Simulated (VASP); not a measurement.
# B in VASP: further runs, part 3 of 3

VASP 6.6.1.

### 5 Relaxation of cell and atoms, PBE

INCAR reads:

```
ALGO     = Normal         # electronic algorithm
EDIFF    = 1E-7           # SCF threshold, eV
EDIFFG   = -0.01          # ionic threshold
ENCUT    = 500            # plane-wave cutoff, eV
GGA      = PE             # functional
GGA_COMPAT= F            
IBRION   = 2              # ionic algorithm
ISIF     = 3              # what is computed and relaxed
ISMEAR   = 0              # smearing method
LASPH    = T              # aspherical terms in the spheres
LCHARG   = F              # write CHGCAR
LREAL    = F              # projectors in reciprocal space
LWAVE    = F              # write WAVECAR
NELM     = 120            # most SCF steps
NELMIN   = 4            
NSW      = 100            # ionic steps
PREC     = Accurate       # precision mode
SIGMA    = 0.1            # smearing width, eV
```

KPOINTS reads:

```
k-points
0
Gamma
  12 12 8
```

POSCAR reads:

```
B
1.0
    2.9752452519      0.0000000000      0.0000000000
   -1.4876226259      2.5766379706      0.0000000000
    0.0000000000      0.0000000000      5.3777878760
B
6
Direct
    0.3333333333      0.6666666667      0.0935628817
    0.6666666667      0.3333333333      0.5935628817
    0.3333333333      0.6666666667      0.4064371183
    0.6666666667      0.3333333333      0.9064371183
    0.0000000000      0.0000000000      0.5000000000
    0.0000000000      0.0000000000      0.0000000000
```

Potentials or basis: VASP PAW PBE potentials, release 64 (B).

Command:

```bash
$ cat potpaw_PBE.64/B/POTCAR > POTCAR
$ mpirun -np 1 vasp_std > vasp.out
```

OUTCAR:

```text
EDIFF = 1E-7
   EDIFFG = -0.01
   ENCUT = 500
   GGA = PE
   IBRION = 2
   ISIF = 3
   ISMEAR = 0
   LASPH = T
   LREAL = F
   NELM = 120
   NELMIN = 4
   NSW = 100
   PREC = Accurate

 ion  position               nearest neighbor table
   1  0.333  0.667  0.094-   3 1.68   6 1.79   6 1.79   6 1.79   4 1.99   4 1.99   4 1.99
   2  0.667  0.333  0.594-   4 1.68   5 1.79   5 1.79   5 1.79   3 1.99   3 1.99   3 1.99
   3  0.333  0.667  0.406-   1 1.68   5 1.79   5 1.79   5 1.79   2 1.99   2 1.99   2 1.99
   4  0.667  0.333  0.906-   2 1.68   6 1.79   6 1.79   6 1.79   1 1.99   1 1.99   1 1.99
   5  0.000  0.000  0.500-   2 1.79   3 1.79   3 1.79   2 1.79   2 1.79   3 1.79
   6  0.000  0.000  0.000-   1 1.79   4 1.79   1 1.79   4 1.79   4 1.79   1 1.79

  LATTYP: Found a hexagonal cell.
 ALAT       =     2.9752452519
 C/A-ratio  =     1.8075107834

  Lattice vectors:

 A1 = (   2.9752452519,   0.0000000000,   0.0000000000)
 A2 = (  -1.4876226259,   2.5766379706,   0.0000000000)
 A3 = (   0.0000000000,   0.0000000000,   5.3777878760)

Analysis of symmetry for initial positions (statically):
=====================================================================
 Subroutine PRICEL returns:
 Original cell was already a primitive cell.

 Routine SETGRP: Setting up the symmetry group for a
 hexagonal supercell.

 Subroutine GETGRP returns: Found 24 space group operations
 (whereof 12 operations were pure point group operations)
 out of a pool of 24 trial point group operations.

The static configuration has the point symmetry D_3d.
 The point group associated with its full space group is D_6h.

Analysis of symmetry for dynamics (positions and initial velocities):
=====================================================================
 Subroutine PRICEL returns:
 Original cell was already a primitive cell.

 Routine SETGRP: Setting up the symmetry group for a
 hexagonal supercell.

 Subroutine GETGRP returns: Found 24 space group operations
 (whereof 12 operations were pure point group operations)
 out of a pool of 24 trial point group operations.

The dynamic configuration has the point symmetry D_3d.
 The point group associated with its full space group is D_6h.

[... 147 lines left out ...]

 number of electron      18.0000000 magnetization

 Free energy of the ion-electron system (eV)
  ---------------------------------------------------
  ext. energy  EPLUGINS =         0.00000000
  ---------------------------------------------------
  free energy    TOTEN  =       -37.74615512 eV

  energy without entropy =      -37.74015788  energy(sigma->0) =      -37.74315650

------------------------ aborting loop because EDIFF is reached ----------------------------------------

  FORCE on cell =-STRESS in cart. coord.  units (eV):
  Direction    XX          YY          ZZ          XY          YZ          ZX
  --------------------------------------------------------------------------------------
  -------------------------------------------------------------------------------------
  Total       -0.4233434     -0.4233434      0.6668124     -0.0000000      0.0000000      0.0000000
  in kB      -16.4521827    -16.4521827     25.9139966     -0.0000000      0.0000000      0.0000000
  external PRESSURE =      -2.3301229 kB  Pullay stress =       0.0000000 kB
[... 227 lines left out ...]
--------------------------------------- Ionic step        7  -------------------------------------------

 number of electron      18.0000000 magnetization

 Free energy of the ion-electron system (eV)
  ---------------------------------------------------
  ext. energy  EPLUGINS =         0.00000000
  ---------------------------------------------------
  free energy    TOTEN  =       -37.75455119 eV

  energy without entropy =      -37.74790342  energy(sigma->0) =      -37.75122730

 E-fermi :   7.8469     XC(G=0): -11.9671

 val. band max:        7.8207667468   @ k =   0.1667   0.1667   0.2500
 cond. band min:       7.8470691207   @ k =   0.0000   0.0000   0.0000
 fundamental gap:      0.0263023739
 Fermi energy:         7.8469440358

 k-point     1 :       0.0000    0.0000    0.0000
  band No.  band energies     occupation
      1      -9.2634      2.00000
      2      -6.6586      2.00000
      3      -3.3463      2.00000
      4       4.9728      2.00000
      5       5.6150      2.00000
      6       5.6150      2.00000
      7       6.5891      2.00000
      8       6.5891      2.00000
      9       7.1591      2.00000
     10       7.1591      2.00000
     11       7.8471      0.99859
     12       9.0562      0.00000
     13       9.0562      0.00000
[... 354 lines left out ...]
  band No.  band energies     occupation
      1      -7.2597      2.00000
      2      -5.0440      2.00000
      3      -1.6112      2.00000
      4      -0.9527      2.00000
      5       0.3790      2.00000
      6       1.7881      2.00000
      7       3.4051      2.00000
      8       3.7971      2.00000
      9       6.9598      2.00000
     10       9.0013      0.00000
     11       9.5208      0.00000
     12      10.9593      0.00000
     13      10.9984      0.00000

 [... further k-points ...]
[... 5 lines left out ...]
  --------------------------------------------------------------------------------------
  -------------------------------------------------------------------------------------
  Total       -0.0310733     -0.0310733      0.0076343     -0.0000000      0.0000000      0.0000000
  in kB       -1.2041062     -1.2041062      0.2958323     -0.0000000      0.0000000      0.0000000
  external PRESSURE =      -0.7041267 kB  Pullay stress =       0.0000000 kB
[... 21 lines left out ...]
  FREE ENERGIE OF THE ION-ELECTRON SYSTEM (eV)
  ---------------------------------------------------
  free  energy   TOTEN  =       -37.7545511925 eV

  energy  without entropy=      -37.7479034170  energy(sigma->0) =      -37.75122730

 reached required accuracy - stopping structural energy minimisation
```

OSZICAR:

```text
N       E                     dE             d eps       ncg     rms          rms(c)
DAV:   1     0.342859573592E+02    0.34286E+02   -0.87351E+03  2470   0.126E+03
DAV:   2    -0.360298841609E+02   -0.70316E+02   -0.66542E+02  3478   0.213E+02
DAV:   3    -0.387427382632E+02   -0.27129E+01   -0.26118E+01  3244   0.367E+01
DAV:   4    -0.387716406573E+02   -0.28902E-01   -0.28824E-01  2899   0.361E+00
[... 51 lines left out ...]
DAV:   1    -0.377545770587E+02   -0.63267E-04   -0.18095E-03  2515   0.341E-01    0.240E-02
DAV:   2    -0.377545572261E+02    0.19833E-04   -0.57589E-05  2965   0.648E-02    0.123E-02
DAV:   3    -0.377545510965E+02    0.61296E-05   -0.23569E-05  2840   0.350E-02    0.253E-03
DAV:   4    -0.377545511362E+02   -0.39618E-07   -0.20373E-06  2695   0.117E-02    0.109E-03
DAV:   5    -0.377545511925E+02   -0.56351E-07   -0.12538E-07  1715   0.290E-03
   7 F= -.37754551E+02 E0= -.37751227E+02  d E =-.440900E-04
```

It took 3.7 min on 1 thread of Intel Xeon 8259CL, shared host; peak memory 0.18 GiB.

Results:

```yaml
Free_energy: -37.7546 eV
Relaxed_volume: 6.89 Å³/atom
Relaxed_cell: a = 2.959 Å, b = 2.959 Å, c = 5.453 Å, α = 90.00°, β = 90.00°, γ = 120.00°
Space_group_after_relaxing_to_0.1_Å: P6_3/mmc (No. 194)
Energy_gained_by_relaxing: 1.4 meV/atom
Ionic_steps: 7
Pressure_after_relaxing: -0.1 GPa
Band_gap_on_the_k_mesh: zero (bands 9 and 10 overlap by 2.74 eV)
```

Stress tensor (GPa, compression positive):
```
-0.12  0.00  0.00
 0.00 -0.12  0.00
 0.00  0.00  0.03
```

The path:
```tsv
step	energy change (eV)	largest force (eV/Å)	pressure (GPa)	volume (Å³)
1	0.0000	0.0572	-0.23	41.23
2	-0.0055	0.0641	0.45	41.17
3	-0.0072	0.0668	1.07	41.11
4	-0.0081	0.0600	-0.33	41.41
5	-0.0084	0.0210	0.09	41.32
6	-0.0084	0.0229	-0.22	41.37
7	-0.0084	0.0018	-0.07	41.35
```

Final structure:
```
CELL_PARAMETERS angstrom
2.95900 0.00000 0.00000
-1.47950 2.56257 0.00000
0.00000 0.00000 5.45270
ATOMIC_POSITIONS crystal
B 0.33333 0.66667 0.09508
B 0.66667 0.33333 0.59508
B 0.33333 0.66667 0.40492
B 0.66667 0.33333 0.90492
B 0.00000 0.00000 0.50000
B 0.00000 0.00000 0.00000
```

Levels at points of the mesh, in eV from the Fermi level:
| k point | band 7 | band 8 | band 9 | band 10 | band 11 | band 12 |
| --- | --- | --- | --- | --- | --- | --- |
| (0.00, 0.00, 0.00) | -1.26 | -1.26 | -0.69 | -0.69 | 0.00 | 1.21 |
| (0.50, 0.00, 0.00) | -6.68 | -4.92 | -0.66 | 0.97 | 1.91 | 2.97 |
| (0.00, 0.00, 0.50) | -1.78 | -1.78 | 0.11 | 0.11 | 0.11 | 0.11 |
| (0.50, 0.00, 0.50) | -4.99 | -4.99 | -1.50 | -1.50 | 2.03 | 2.03 |

### 6 The runs side by side

| task | cell | k mesh | gap on the mesh (eV) | pressure (GPa) | largest force (eV/Å) |
| --- | --- | --- | --- | --- | --- |
| single point | a = 2.975, b = 2.975, c = 5.378 Å, angles 90.0, 90.0, 120.0°, 6 atoms, atomic positions A | 6 × 6 × 4 | none | 0.0 | 0.01 |
| single point | a = 2.958, b = 2.958, c = 5.456 Å, angles 90.0, 90.0, 120.0°, 6 atoms, atomic positions B | 12 × 12 × 8 | none | 0.0 | 0.01 |
| relaxation of cell and atoms | relaxed from a = 2.975, b = 2.975, c = 5.378 Å, angles 90.0, 90.0, 120.0°, 6 atoms, atomic positions A | 12 × 12 × 8 | none | -0.1 | - |

Alike in all rows: level PBE; potentials or basis VASP PAW PBE potentials, release 64 (B); no spin polarisation; cutoff (eV) 500; smearing gaussian 0.1 eV.

Caveats: some runs use coarse meshes.

Total energies depend on the potentials used, so only differences within one code and one set of settings carry meaning.

The gap in the log of VASP goes by the Fermi energy; the results here count the filled bands.